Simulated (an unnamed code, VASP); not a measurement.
**Two plane-wave programs on SiC**

INCAR

```
ALGO = Normal ; DIPOL = 0.5 0.5 0.378
EDIFF = 1E-6 ; ENCUT = 520
GGA_COMPAT = F ; IDIPOL = 3
ISIF = 2 ; ISMEAR = 0
LASPH = T ; LCHARG = T
LDIPOL = T ; LELF = T
LREAL = F ; LVACPOTAV = T
LVHAR = T ; LWAVE = F
NBANDS = 26 ; NELM = 120
NELMDL = -8 ; PREC = Accurate
SIGMA = 0.04
```

The input KPOINTS:

```
k-points
0
Gamma
  6 6 1
```

File POSCAR:

```
SiC
1.0
    6.1088266134      0.0000000000      0.0000000000
   -3.0544133067      5.2903990345      0.0000000000
    0.0000000000      0.0000000000     19.4000000000
Si C
4 4
Direct
    0.1666666667      0.3333333333      0.3792199540
    0.1687640735      0.8342070310      0.3792176786
    0.6676544736      0.3332210584      0.3778247539
    0.6675374876      0.8321143612      0.3792094940
    0.3343404070      0.1678657535      0.3776225196
    0.3343231360      0.6665496704      0.3788773673
    0.8330060781      0.1652574190      0.3776158467
    0.8356214501      0.6665379417      0.3776143904
```

Input for the unnamed code:

```yaml
crystal:
  lattice:
    - [6.1088266134, 0.0, 0.0]
    - [-3.0544133067, 5.2903990345, 0.0]
    - [0.0, 0.0, 19.4]
  atoms:
    - { symbol: Si, position: [0.1666666667, 0.3333333333, 0.379219954] }
    - { symbol: Si, position: [0.1687640735, 0.834207031, 0.3792176786] }
    - { symbol: Si, position: [0.6676544736, 0.3332210584, 0.3778247539] }
    - { symbol: Si, position: [0.6675374876, 0.8321143612, 0.379209494] }
    - { symbol: C, position: [0.334340407, 0.1678657535, 0.3776225196] }
    - { symbol: C, position: [0.334323136, 0.6665496704, 0.3788773673] }
    - { symbol: C, position: [0.8330060781, 0.165257419, 0.3776158467] }
    - { symbol: C, position: [0.8356214501, 0.6665379417, 0.3776143904] }
basis:
  ecutwfc: 420
kpoints:
  mp_grid: { grid: [6, 6, 1] }
hamiltonian:
  xc: lda
  pseudopotentials: { kind: paw, paw: { folder: soft_1 } }
scf:
  occupations: { method: gaussian, width: 0.04 }
  n_extra_bands: 8
  max_iter: 160
output:
  forces: true
  eigenvalues: true
  write_density: true
  write_potential: true
  elf: true
  volumetric_format: npy
efield:
  axis: 3
  dipole_correction: true
```

Alike in both runs: task single point; functional LDA; k mesh 6 × 6 × 1; occupations gaussian, width 0.04 eV; no spin polarisation.

|  | VASP | unnamed code |
| --- | --- | --- |
| version | VASP 6.6.1 | unnamed code |
| potentials or method | VASP PAW LDA potentials, release 64 (Si, C) | scalar-relativistic, plane waves, PAW |
| plane-wave cutoff (eV) | 520 | 420 |
| valence electrons in the cell | 32 | 32 |

VASP gave:

* gap on the k mesh at the Fermi level (eV): 2.54
* least direct gap on the mesh (eV): 2.62
* rms of the force components (eV/Å): 0.079

Q: Estimate the unnamed code's values.

A: gap on the k mesh at the Fermi level (eV): 2.55; least direct gap on the mesh (eV): 2.63; rms of the force components (eV/Å): 0.079.

The unnamed code warns that its potentials were made for another functional, while VASP's fit it. LDA's correlation is that of Perdew and Zunger in VASP and of Perdew and Wang (1992) in the unnamed code. Atom by atom the forces differ by 0.000 eV/Å (rms over components). The unnamed code's warnings: structure snapped to symmetry, xc potential rough in thin density.

How long it took:

|  | unnamed code | VASP |
| --- | --- | --- |
| wall time | 4.3 s | not given |
| run on | 4 threads | 1 core |
| processor | AMD EPYC 7R13 (Zen 3) | virtual AMD Turin |
| launch command | `dft run input.yaml --threads 4 --pin off --max-ram 10240MiB --backend cpu --events-out ev --progress --plain --runs-dir out` | `mpirun -np 1 vasp_std > vasp.out` |

Each time is that of a single run on a host shared with other jobs, which can slow it. A time includes anything else that the run computed. The unnamed code was a development build. These times show the scale of the cost.
